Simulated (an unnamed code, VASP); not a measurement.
# MnO2: VASP beside the unnamed code

The input INCAR:

```
PREC = Accurate
ENCUT = 700
EDIFF = 1E-6
ISMEAR = 0
SIGMA = 0.05
LREAL = False
LASPH = True
NELM = 200
ALGO = Normal
ISIF = 2
LWAVE = False
LCHARG = False
ISPIN = 2
MAGMOM = 2.89 -0.01 -0.01
LORBIT = 11
LMAXMIX = 4
LDAU = True
LDAUTYPE = 2
LDAUL = 2 -1
LDAUU = 2 0
LDAUJ = 0 0
LDAUPRINT = 1
GGA = PE
NBANDS = 24
GGA_COMPAT = False
```

KPOINTS

```
regular mesh
0
Gamma
  8 8 4
```

POSCAR

```
MnO2
1.0
    2.7513669000      0.0000000000      0.0000000000
   -1.3756834500      2.3827536300      0.0000000000
    0.0000000000      0.0000000000      4.4385258500
Mn O
1 2
Direct
    0.0000000000      0.0000000000      0.0000000000
    0.3333333333      0.6666666667      0.2520000000
    0.6666666667      0.3333333333      0.7480000000
```

Input for the unnamed code:

```yaml
crystal:
  lattice:
    - [2.7513669, 0.0, 0.0]
    - [-1.37568345, 2.38275363, 0.0]
    - [0.0, 0.0, 4.43852585]
  atoms:
    - { symbol: Mn, position: [0.0, 0.0, 0.0], spin: 3.0 }
    - { symbol: O, position: [0.3333333333, 0.6666666667, 0.252] }
    - { symbol: O, position: [0.6666666667, 0.3333333333, 0.748] }
basis:
  ecutwfc: 420
  ecutrho_ratio: 4
kpoints:
  mp_grid: { grid: [8, 8, 4] }
hamiltonian:
  xc: pbe
  hubbard:
    sites:
      - { site: 0, l: d, u_eff: 2.0, starting_ns: [{ spin: up, occupation_matrix: s0up }, { spin: down, occupation_matrix: s0down }] }
    occupation_matrices:
      s0up:
        matrix:
          - [0.02, 0.0, 0.0, 0.0, 0.0]
          - [0.0, 0.97, 0.0, 0.0, 0.0]
          - [0.0, 0.0, 0.97, 0.0, 0.0]
          - [0.0, 0.0, 0.0, 0.97, 0.0]
          - [0.0, 0.0, 0.0, 0.0, 0.02]
      s0down:
        matrix:
          - [0.02, 0.0, 0.0, 0.0, 0.0]
          - [0.0, 0.02, 0.0, 0.0, 0.0]
          - [0.0, 0.0, 0.02, 0.0, 0.0]
          - [0.0, 0.0, 0.0, 0.02, 0.0]
          - [0.0, 0.0, 0.0, 0.0, 0.02]
    ns_hold: { iters: 12 }
scf:
  occupations: { method: gaussian, width: 0.05 }
  lower_state_search: "off"
  max_iter: 150
output:
  forces: true
  stress: true
  eigenvalues: true
  populations: true
  hubbard: { sites: [{ site: 0, l: d }] }
  write_density: true
  write_potential: true
  elf: true
  volumetric_format: npy
magnetization:
  spin_polarized: true
```

Alike in both runs: task single point; functional PBE; k mesh 8 × 8 × 4; occupations gaussian, width 0.05 eV; collinear spin; Hubbard terms Mn d U = 2.0 eV.

```csv
,VASP,unnamed code
version,VASP 6.6.1,unnamed code
potentials or method,"VASP PAW PBE potentials, release 64 (Mn_sv, O)","scalar-relativistic, plane waves, PAW"
plane-wave cutoff (eV),700,420
valence electrons in the cell,27,27
```

The unnamed code gave:

| Property | Result |
| --- | --- |
| gap on the k mesh at the Fermi level (eV) | 1.44 |
| least direct gap on the mesh (eV) | 1.77 |
| pressure (GPa) | 3.2 |
| traceless stress, the component that is largest in VASP (GPa) | -20.55 |
| rms of the force components (eV/Å) | 1.084 |
| net moment per atom (μB) | 1.00 |
| size of the moment on the site where the two differ most (μB) | 2.63 |

Problem. What did VASP give for the same quantities?

Solution. gap on the k mesh at the Fermi level (eV): 1.40; least direct gap on the mesh (eV): 1.84; pressure (GPa): 2.4; traceless stress, the component that is largest in VASP (GPa): -20.45; rms of the force components (eV/Å): 1.104; net moment per atom (μB): 1.00; size of the moment on the site where the two differ most (μB): 2.85.

Site moments also hang on the region over which each program counts them. The programs project onto different local orbitals, so the same U acts differently, and such runs can settle in different states. Atom by atom the forces differ by 0.020 eV/Å (rms over components). The unnamed code's warnings: specified occupation not kept, symmetry narrowed by occupation matrices.

Cost of the runs:

- unnamed code: 5.8 s of wall time on 2 threads of an Intel Xeon Platinum 8488C (Sapphire Rapids), started by `dft run input.yaml --threads 2 --pin off --max-ram 3072MiB --backend cpu --events-out ev --progress --plain --runs-dir out`.

Each run was timed once on a host shared with other jobs, which can slow it. A time includes anything else that the run computed. The unnamed code was a development build. These times show the scale of the cost.
